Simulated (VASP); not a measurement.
# NiO2 (R-3m) in VASP: notebook, part 3 of 3

VASP 6.6.1. Earlier steps stand in the parts before.

### Step 7. Single point, PBEsol (16.55 Å³/atom)

This run uses another cell than the first one, of 16.55 Å³/atom.

Input file INCAR:

```
SYSTEM = NiO2
  PREC = Accurate
  ENCUT = 520
  EDIFF = 1E-6
  ISMEAR = 0
  SIGMA = 0.02
  LREAL = .False.
  LASPH = .True.
  NELM = 60
  ALGO = Normal
  ISIF = 2
  LWAVE = .False.
  LCHARG = .False.
  GGA = PS
  NBANDS = 18
```

Input file KPOINTS:

```
Automatic mesh
0
Gamma
  12 12 12
  0 0 0
```

Input file POSCAR:

```
NiO2
1.0
    1.3919950778      0.8036687329      7.3954557353
   -1.3919950778      0.8036687329      7.3954557353
    0.0000000000     -1.6073374658      7.3954557353
Ni O
1 2
Direct
    0.0000000000      0.0000000000      0.0000000000
    0.6246119966      0.6246119966      0.6246119966
    0.3753880034      0.3753880034      0.3753880034
```

Potentials or basis: VASP PAW PBE potentials, release 64 (Ni, O).

Launch:

```sh
cat potpaw_PBE.64/Ni/POTCAR potpaw_PBE.64/O/POTCAR > POTCAR
mpirun -np 1 vasp_std > vasp.out
```

OUTCAR:

```text
SYSTEM = NiO2
   PREC = Accurate
   ENCUT = 520
   EDIFF = 1E-6
   ISMEAR = 0
   LREAL = .False.
   LASPH = .True.
   NELM = 60
   ISIF = 2
   GGA = PS

 ion  position               nearest neighbor table
   1  0.000  0.000  0.000-   2 1.86   2 1.86   3 1.86   3 1.86   2 1.86   3 1.86
   2  0.625  0.625  0.625-   1 1.86   1 1.86   1 1.86
   3  0.375  0.375  0.375-   1 1.86   1 1.86   1 1.86

  LATTYP: Found a trigonal (rhomboedric) cell.
 ALAT       =     7.5681106798
 COS(alpha) =     0.9323402412

  Lattice vectors:

 A1 = (   1.3919950778,   0.8036687329,   7.3954557353)
 A2 = (  -1.3919950778,   0.8036687329,   7.3954557353)
 A3 = (   0.0000000000,  -1.6073374658,   7.3954557353)

Analysis of symmetry for initial positions (statically):
=====================================================================
 Subroutine PRICEL returns:
 Original cell was already a primitive cell.

 Routine SETGRP: Setting up the symmetry group for a
 trigonal (rhombohedral) supercell.

 Subroutine GETGRP returns: Found 12 space group operations
 (whereof 12 operations were pure point group operations)
 out of a pool of 12 trial point group operations.

The static configuration has the point symmetry D_3d.

Analysis of symmetry for dynamics (positions and initial velocities):
=====================================================================
 Subroutine PRICEL returns:
 Original cell was already a primitive cell.

 Routine SETGRP: Setting up the symmetry group for a
 trigonal (rhombohedral) supercell.

 Subroutine GETGRP returns: Found 12 space group operations
 (whereof 12 operations were pure point group operations)
 out of a pool of 12 trial point group operations.

The dynamic configuration has the point symmetry D_3d.

 Subroutine INISYM returns: Found 12 space group operations
 (whereof 12 operations are pure point group operations),
 and found     1 'primitive' translations

----------------------------------------------------------------------------------------

                                     Primitive cell

  volume of cell :      49.6399

  direct lattice vectors                    reciprocal lattice vectors
     1.391995078  0.803668733  7.395455735     0.359196672  0.207382296  0.045072724
    -1.391995078  0.803668733  7.395455735    -0.359196672  0.207382296  0.045072724
     0.000000000 -1.607337466  7.395455735     0.000000000 -0.414764591  0.045072724

  length of vectors
     7.568110680  7.568110680  7.568110680     0.417206443  0.417206443  0.417206443

  position of ions in fractional coordinates (direct lattice)
     0.000000000  0.000000000  0.000000000
     0.624611997  0.624611997  0.624611997
     0.375388003  0.375388003  0.375388003

  ion indices of the primitive-cell ions
   primitive index   ion index
                 1           1
                 2           2
                 3           3

----------------------------------------------------------------------------------------

 KPOINTS: Automatic mesh

Automatic generation of k-mesh.
 Grid dimensions read from file:
 generate k-points for:   12   12   12

 Generating k-lattice:

  Cartesian coordinates                     Fractional coordinates (reciprocal lattice)
     0.029933056  0.017281858  0.003756060     0.083333333  0.000000000  0.000000000
    -0.029933056  0.017281858  0.003756060     0.000000000  0.083333333  0.000000000
     0.000000000 -0.034563716  0.003756060     0.000000000  0.000000000  0.083333333

  Length of vectors
     0.034767204  0.034767204  0.034767204

  Shift w.r.t. Gamma in fractional coordinates (k-lattice)
     0.000000000  0.000000000  0.000000000

 Subroutine IBZKPT returns following result:
 ===========================================

 Found    189 irreducible k-points:

 Following reciprocal coordinates:
            Coordinates               Weight
  0.000000  0.000000  0.000000      1.000000
  0.083333  0.000000 -0.000000      6.000000
  0.166667  0.000000 -0.000000      6.000000
  0.250000  0.000000  0.000000      6.000000
  0.333333  0.000000 -0.000000      6.000000
  0.416667  0.000000  0.000000      6.000000
[... 16 lines left out ...]
  0.500000  0.166667 -0.000000     12.000000
 -0.416667  0.166667 -0.000000     12.000000
 [... further k-points ...]
   k-points           NKPTS =    189   k-points in BZ     NKDIM =    189   number of bands    NBANDS=     18
   number of dos      NEDOS =    301   number of ions     NIONS =      3
   total plane-waves  NPLWV = 175616
   dimension x,y,z NGX =    56 NGY =   56 NGZ =   56
   dimension x,y,z NGXF=   112 NGYF=  112 NGZF=  112
   ions per type =               1   2
   NGX,Y,Z   is equivalent  to a cutoff of  12.30, 12.30, 12.30 a.u.
   NGXF,Y,Z  is equivalent  to a cutoff of  24.60, 24.60, 24.60 a.u.
 SYSTEM =  NiO2
   PREC   = accura    normal or accurate (medium, high low for compatibility)
   ISTART =      0    job   : 0-new  1-cont  2-samecut
   ICHARG =      2    charge: 1-file 2-atom 10-const
   ISPIN  =      1    spin polarized calculation?
   LNONCOLLINEAR =      F non collinear calculations
   LSORBIT =      F    spin-orbit coupling
   LASPH  =      T    aspherical Exc in radial PAW
   ENCUT  =  520.0 eV  38.22 Ry    6.18 a.u.  14.07 14.07 14.07*2*pi/ulx,y,z
   NELM   =     60;   NELMIN=  2; NELMDL= -5     # of ELM steps
   EDIFF  = 0.1E-05   stopping-criterion for ELM
   LREAL  =      F    real-space projection
   EDIFFG = 0.1E-04   stopping-criterion for IOM
   NSW    =      0    number of steps for IOM
   IBRION =     -1    ionic relax: 0-MD 1-quasi-New 2-CG
   NFREE  =      0    steps in history (QN), initial steepest desc. (CG)
   ISIF   =      2    stress and relaxation
   ISYM   =      2    0-nonsym 1-usesym 2-fastsym
   POTIM  = 0.5000    time-step for ionic-motion
   TEBEG  =    0.0;   TEEND  =   0.0 temperature during run
   PSTRESS=    0.0 pullay stress
   NELECT =      22.0000    total number of electrons
   NUPDOWN=      -1.0000    fix difference up-down
   EMIN   =  10.00;   EMAX   =-10.00  energy-range for DOS
   EFERMI =   0.00;   METHOD = LEGACY
   ISMEAR =     0;   SIGMA  =   0.02  broadening in eV -4-tet -1-fermi 0-gaus
   EFERMI_NEDOS =   21; number of points for ismear=-14 and -15
   IALGO  =     38    algorithm
   IMIX   =      4    mixing-type and parameters
     AMIX     =   0.40;   BMIX     =  1.00
     AMIX_MAG =   1.60;   BMIX_MAG =  1.00
  volume/ion in A,a.u.               =      16.55       111.66
  Fermi-wavevector in a.u.,A,eV,Ry     =   1.248165  2.358690 21.196739  1.557916
  Thomas-Fermi vector in A             =   2.382264
   LORBIT       =      0    0 simple, 1 ext, 2 COOP (PROOUT), +10 PAW based schemes
   GGA     = PS    functional components
   LHFCALC =     F    Hartree Fock is set to
   AEXX    =    0.0000 exact exchange contribution
   IVDW    =     0    specifies the selected vdW correction
   LEPSILON=     F    determine dielectric tensor
   LRPA    =     F    only Hartree local field effects (RPA)
 non-spin polarized calculation
 Gauss-broadening in eV      SIGMA  =   0.02
  energy-cutoff  :      520.00
  volume of cell :       49.64
 maximum number of plane-waves:      1356
   NGX = 29   NGY = 29   NGZ = 29

 number of electron      21.9999990 magnetization

 Free energy of the ion-electron system (eV)
  ---------------------------------------------------
  ext. energy  EPLUGINS =         0.00000000
  ---------------------------------------------------
  free energy    TOTEN  =       -18.75715132 eV

  energy without entropy =      -18.75715132  energy(sigma->0) =      -18.75715132

 E-fermi :  -1.3183     XC(G=0):  -7.6332

 val. band max:       -1.4288728159   @ k =  -0.4167   0.5000   0.4167
 cond. band min:      -0.1560944457   @ k =   0.4167   0.4167   0.1667
 fundamental gap:      1.2727783702
 Fermi energy:        -1.3183349587

 k-point     1 :       0.0000    0.0000    0.0000
  band No.  band energies     occupation
      1     -20.9613      2.00000
      2     -18.4898      2.00000
      3      -6.9561      2.00000
      4      -6.9561      2.00000
      5      -6.8122      2.00000
      6      -3.4657      2.00000
[... 10 lines left out ...]
     17      11.4291      0.00000
     18      17.1373      0.00000
[... 466 lines left out ...]
      2     -18.8396      2.00000
      3      -7.7164      2.00000
      4      -6.7815      2.00000
      5      -5.4100      2.00000
      6      -5.3281      2.00000
[... 10 lines left out ...]
     17      13.3625      0.00000
     18      14.1005      0.00000

 [... further k-points ...]

------------------------ aborting loop because EDIFF is reached ----------------------------------------

  FORCE on cell =-STRESS in cart. coord.  units (eV):
  Direction    XX          YY          ZZ          XY          YZ          ZX
  --------------------------------------------------------------------------------------
  -------------------------------------------------------------------------------------
  Total        0.1495962      0.1495962      0.0705006      0.0000000      0.0000000     -0.0000000
  in kB        4.8283661      4.8283661      2.2754778      0.0000000      0.0000000     -0.0000000
  external PRESSURE =       3.9774033 kB  Pullay stress =       0.0000000 kB

 VOLUME and BASIS-vectors are now :
 -----------------------------------------------------------------------------
  energy-cutoff  :      520.00
  volume of cell :       49.64
      direct lattice vectors                 reciprocal lattice vectors
     1.391995078  0.803668733  7.395455735     0.359196672  0.207382296  0.045072724
    -1.391995078  0.803668733  7.395455735    -0.359196672  0.207382296  0.045072724
     0.000000000 -1.607337466  7.395455735     0.000000000 -0.414764591  0.045072724

 POSITION                                       TOTAL-FORCE (eV/Angst)
 -----------------------------------------------------------------------------------
      0.00000      0.00000      0.00000         0.000000      0.000000      0.000000
      0.00000      0.00000     13.85787         0.000000      0.000000     -0.066018
      0.00000      0.00000      8.32850         0.000000     -0.000000      0.066018
 -----------------------------------------------------------------------------------
    total drift:                                0.000000      0.000000      0.000000

  FREE ENERGIE OF THE ION-ELECTRON SYSTEM (eV)
  ---------------------------------------------------
  free  energy   TOTEN  =       -18.7571513235 eV

  energy  without entropy=      -18.7571513235  energy(sigma->0) =      -18.75715132
```

OSZICAR:

```text
N       E                     dE             d eps       ncg     rms          rms(c)
DAV:   1     0.176221738509E+03    0.17622E+03   -0.11001E+04  6822   0.128E+03
DAV:   2    -0.748778715093E+01   -0.18371E+03   -0.17010E+03  7630   0.304E+02
DAV:   3    -0.261416842793E+02   -0.18654E+02   -0.18435E+02  8000   0.112E+02
DAV:   4    -0.264415428268E+02   -0.29986E+00   -0.29952E+00  8466   0.153E+01
DAV:   5    -0.264468501320E+02   -0.53073E-02   -0.53062E-02  8328   0.190E+00    0.281E+01
DAV:   6    -0.321569996614E+02   -0.57101E+01   -0.57114E+01  8334   0.171E+02    0.462E+01
DAV:   7    -0.191971323997E+02    0.12960E+02   -0.18740E+01  8382   0.996E+01    0.863E+00
DAV:   8    -0.188063999657E+02    0.39073E+00   -0.37418E+00 10076   0.426E+01    0.464E+00
DAV:   9    -0.188589207322E+02   -0.52521E-01   -0.97449E-01  9370   0.261E+01    0.286E+00
DAV:  10    -0.187713635996E+02    0.87557E-01   -0.14035E-01  8018   0.962E+00    0.960E-01
DAV:  11    -0.187572963123E+02    0.14067E-01   -0.31208E-02  9474   0.420E+00    0.180E-01
DAV:  12    -0.187571970718E+02    0.99240E-04   -0.48281E-03  8576   0.640E-01    0.603E-02
DAV:  13    -0.187572276250E+02   -0.30553E-04   -0.13798E-04  7998   0.191E-01    0.777E-02
DAV:  14    -0.187571517892E+02    0.75836E-04   -0.19339E-04  9038   0.430E-01    0.110E-02
DAV:  15    -0.187571512244E+02    0.56478E-06   -0.16731E-05  7466   0.867E-02    0.716E-03
DAV:  16    -0.187571513235E+02   -0.99055E-07   -0.36451E-06  7194   0.307E-02
   1 F= -.18757151E+02 E0= -.18757151E+02  d E =-.669140E-17
```

stdout:

```text
POSCAR found type information on POSCAR NiO
 POSCAR found :  2 types and       3 ions
 scaLAPACK will be used
 -----------------------------------------------------------------------------
|                                                                             |
|                                                                             |
|     You enforced a specific xc type in the INCAR file but a different       |
|     I HOPE YOU KNOW WHAT YOU ARE DOING!                                     |
|                                                                             |
 -----------------------------------------------------------------------------

 LDA part: xc-table for (Slater+PW92), standard interpolation
 POSCAR, INCAR and KPOINTS ok, starting setup
 FFT: planning ... GRIDC
 FFT: planning ... GRID_SOFT
 FFT: planning ... GRID
 WAVECAR not read
 entering main loop
```

It took 29 min on 1 thread of Intel Xeon Platinum 8259CL at 2.50GHz (Skylake/Cascade Lake), shared host; peak memory 0.51 GiB.

What came out:

| Property | Result |
| --- | --- |
| Free energy | -18.7572 eV |
| Pressure | 0.4 GPa |
| Largest force | 0.066 eV/Å |
| Band gap on the k mesh | 1.27 eV (least direct gap 1.50 eV) |

Forces in eV/Å, atoms in the order of the input:
```
Ni   0.000  0.000  0.000
O    0.000  0.000 -0.066
O    0.000  0.000  0.066
```

Stress tensor (GPa, compression positive):
```
0.48 0.00 0.00
0.00 0.48 0.00
0.00 0.00 0.23
```

Levels at points of the mesh, in eV from the valence-band top:
```
           k point  band 9  band 10  band 11  band 12  band 13  band 14
(0.00, 0.00, 0.00)   -0.94    -0.94    -0.08     2.44     2.44     7.01
(0.50, 0.00, 0.00)   -1.64    -1.55    -0.92     1.77     2.33    12.24
(0.50, 0.50, 0.00)   -1.64    -1.55    -0.92     1.76     2.33    12.43
(0.50, 0.50, 0.50)   -0.94    -0.94    -0.07     2.44     2.44     7.62
```

Caveat: the PAW data sets were made with another functional, which shifts forces and pressure a little; the run has no spin polarisation. Spin polarisation is off, so any magnetic state and its effect on volume and gap are missing.

### Step 8. The runs side by side

| cell | gap on the mesh (eV) | pressure (GPa) | largest force (eV/Å) |
| --- | --- | --- | --- |
| a = 6.757 Å, angles 23.8°, 3 atoms, atomic positions A | 1.25 | 0.5 | 0.06 |
| a = 6.961 Å, angles 23.1°, 3 atoms, atomic positions B | 1.26 | 0.5 | 0.06 |
| a = 7.162 Å, angles 22.4°, 3 atoms, atomic positions C | 1.27 | 0.5 | 0.06 |
| a = 7.364 Å, angles 21.8°, 3 atoms, atomic positions D | 1.27 | 0.4 | 0.07 |
| a = 7.568 Å, angles 21.2°, 3 atoms, atomic positions E | 1.27 | 0.4 | 0.07 |

Alike in all rows: task single point; level PBEsol; potentials or basis VASP PAW PBE potentials, release 64 (Ni, O); no spin polarisation; k mesh 12 × 12 × 12; cutoff (eV) 520; smearing gaussian 0.02 eV.

Caveats: the PAW data sets were made with another functional, which shifts forces and pressure a little; the run has no spin polarisation.

Absolute energies hang on the potentials; compare differences alone.
